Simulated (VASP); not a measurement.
Write the native input for VASP 6.6.1 that does the following.

```
Task                   : single point
Functional             : PBE
Dispersion             : D3(BJ)
Potentials or basis    : VASP PAW PBE potentials, release 64 (N_h)
Cutoff                 : 1000 eV
k mesh                 : 1 × 1 × 1
Occupations            : fermi-dirac, width 0.02 eV
Spin                   : no spin polarisation
Dipole correction      : no
Further INCAR settings : LREAL = Auto; ALGO = Normal; EDIFF = 1e-06; NBANDS = 78
```

The structure of N lies in POSCAR:

```
N
1.0
    9.6720280000      0.0000000000      0.0000000000
    0.0000000000      9.6720280000      0.0000000000
    0.0000000000      0.0000000000      9.6720280000
N
24
Direct
    0.0714741521      0.9545361118      0.1223735084
    0.1540318121      0.8776132575      0.1280393316
    0.7821834263      0.3220730957      0.9600158312
    0.7573902805      0.4294652580      0.9423566598
   -0.0541561708      0.9334753787      0.7039578463
    0.0181554479      0.8862877568      0.7820696962
    0.6459451937      0.2451088851      0.5784309144
    0.6799814889      0.2025428380      0.4758154133
    0.4090145314      0.0754236857      0.8461100402
    0.4766115235      0.1672555125      0.8520860361
    0.3851312258      0.5025729868      0.6943218113
    0.2732208798      0.4911999841      0.7030686843
    0.6122914450      0.8964097292      0.1409011636
    0.5094795011      0.9453446578      0.1439201789
    0.5002260126      0.4430508266      0.3043622289
    0.4253192815      0.3678132445      0.2640604432
    0.6921402626      0.8545777576      0.5353375735
    0.7271277544      0.7469581354      0.5179162012
    0.3735927977      0.8429669558      0.5818945106
    0.2833945477      0.9052910103      0.5492022976
    0.9370527050      0.5474963472      0.5925024204
    0.9062732242      0.4672856613      0.6647106481
    0.1663560114      0.2413454552      0.9861737373
    0.1043834861      0.2284009103      0.8908989924
```

These files were run (other wordings do the same):

INCAR

```
ALGO     = Normal         # electronic algorithm
EDIFF    = 1E-6           # SCF threshold, eV
ENCUT    = 1000           # plane-wave cutoff, eV
GGA      = PE             # functional
GGA_COMPAT= F            
ISIF     = 2              # what is computed and relaxed
ISMEAR   = -1             # smearing method
IVDW     = 12             # dispersion correction
LASPH    = T              # aspherical terms in the spheres
LCHARG   = T              # write CHGCAR
LELF     = T              # ELF
LREAL    = Auto         
LVHAR    = T            
LWAVE    = F              # write WAVECAR
NBANDS   = 78             # bands
NELM     = 120            # most SCF steps
PREC     = Accurate       # precision mode
SIGMA    = 0.02           # smearing width, eV
```

KPOINTS

```
k-points
0
Gamma
  1 1 1
```

Potentials or basis: VASP PAW PBE potentials, release 64 (N_h).

Launch:

```console
$ cat potpaw_PBE.64/N_h/POTCAR > POTCAR
$ mpirun -np 1 vasp_gam > vasp.out
```

Results of the run:

- Pressure: 0.1 GPa
- Largest force: 3.534 eV/Å
- Dispersion energy per atom: -0.032 eV

Caveat: the k points lie up to 0.65 Å⁻¹ apart.

Run time: 3.3 min on 1 thread of Intel(R) Xeon(R) 6975P-C (Granite Rapids) (shared host), peak memory 1.5 GiB.
